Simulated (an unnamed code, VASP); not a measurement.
TiAl3H: VASP beside the unnamed code

INCAR

```
SYSTEM = TiAl3H
  PREC = Accurate
  ENCUT = 520
  EDIFF = 1E-6
  ISMEAR = 0
  SIGMA = 0.1
  LREAL = .FALSE.
  LASPH = .TRUE.
  NELM = 100
  ALGO = Normal
  ISIF = 2
  LWAVE = .FALSE.
  LCHARG = .FALSE.
  LDIPOL = .TRUE.
  IDIPOL = 3
  DIPOL = 0.5 0.5 0.305
  GGA = CA
  NBANDS = 33
```

KPOINTS

```
regular mesh
0
G
  6 6 1
  0 0 0
```

Contents of POSCAR:

```
TiAl3H
1.0
    5.0133158832      0.0000000000      0.0000000000
    2.1650041019      4.5217356605      0.0000000000
    0.0000000000      0.0000000000     22.0677223531
Al Ti H
6 2 2
Direct
    0.5000000000      0.0000000000      0.1812602105
    0.0000000000      0.5000000000      0.1812602105
    0.0000000000      0.0000000000      0.2418017965
    0.0000000000      0.5000000000      0.3061179612
    0.5000000000      0.0000000000      0.3061179612
    0.5000000000      0.5000000000      0.3655892631
    0.5000000000      0.5000000000      0.2418017965
    0.0000000000      0.0000000000      0.3624433202
    0.0000000000     -0.0648273533      0.4294834873
    0.0000000000      0.0648273533      0.4294834873
```

Input for the unnamed code:

```yaml
crystal:
  lattice:
    - [5.0133158832, 0.0, 0.0]
    - [2.1650041019, 4.5217356605, 0.0]
    - [0.0, 0.0, 22.0677223531]
  atoms:
    - { symbol: Al, position: [0.5, 0.0, 0.1812602105] }
    - { symbol: Al, position: [0.0, 0.5, 0.1812602105] }
    - { symbol: Ti, position: [0.5, 0.5, 0.2418017965] }
    - { symbol: Al, position: [0.0, 0.0, 0.2418017965] }
    - { symbol: Al, position: [0.0, 0.5, 0.3061179612] }
    - { symbol: Al, position: [0.5, 0.0, 0.3061179612] }
    - { symbol: Ti, position: [0.0, 0.0, 0.3624433202] }
    - { symbol: Al, position: [0.5, 0.5, 0.3655892631] }
    - { symbol: H, position: [0.0, -0.0648273533, 0.4294834873] }
    - { symbol: H, position: [0.0, 0.0648273533, 0.4294834873] }
basis:
  ecutwfc: 420
kpoints:
  mp_grid: { grid: [6, 6, 1] }
hamiltonian:
  xc: lda
  pseudopotentials: { kind: paw, paw: { folder: soft_1 } }
scf:
  occupations: { method: gaussian, width: 0.1 }
output:
  forces: true
  eigenvalues: true
efield:
  axis: 3
  dipole_correction: true
  ramp_width: 0.04
```

Alike in both runs: task single point; functional LDA; k mesh 6 × 6 × 1; occupations gaussian, width 0.1 eV; no spin polarisation.

```csv
,VASP,unnamed code
version,VASP 6.6.1,unnamed code
potentials or method,"VASP PAW LDA potentials, release 64 (Al, Ti_sv, H)","scalar-relativistic, plane waves, PAW"
plane-wave cutoff (eV),520,420
valence electrons in the cell,44,44
```

|  | VASP | unnamed code | unnamed code less VASP |
| --- | --- | --- | --- |
| gap on the k mesh at the Fermi level (eV) | none | none | - |
| rms of the force components (eV/Å) | 2.629 | 2.607 | -0.0222 |

The unnamed code warns that its potentials were made for another functional, while VASP's fit it. LDA's correlation is that of Perdew and Zunger in VASP and of Perdew and Wang (1992) in the unnamed code. A gap of «none» marks a metal or a gap that the smearing closes.

Cost of the runs:

- unnamed code: 34 s of wall time on 1 thread of an Arm Neoverse V1, started by `dft run input.yaml --threads 1 --pin off --max-ram 3072MiB --backend cpu --events-out ev --progress --plain --runs-dir out`.

Each time is that of a single run on a shared host, so it is rough. A time includes anything else that the run computed. The unnamed code was a development build. These times show the scale of the cost.
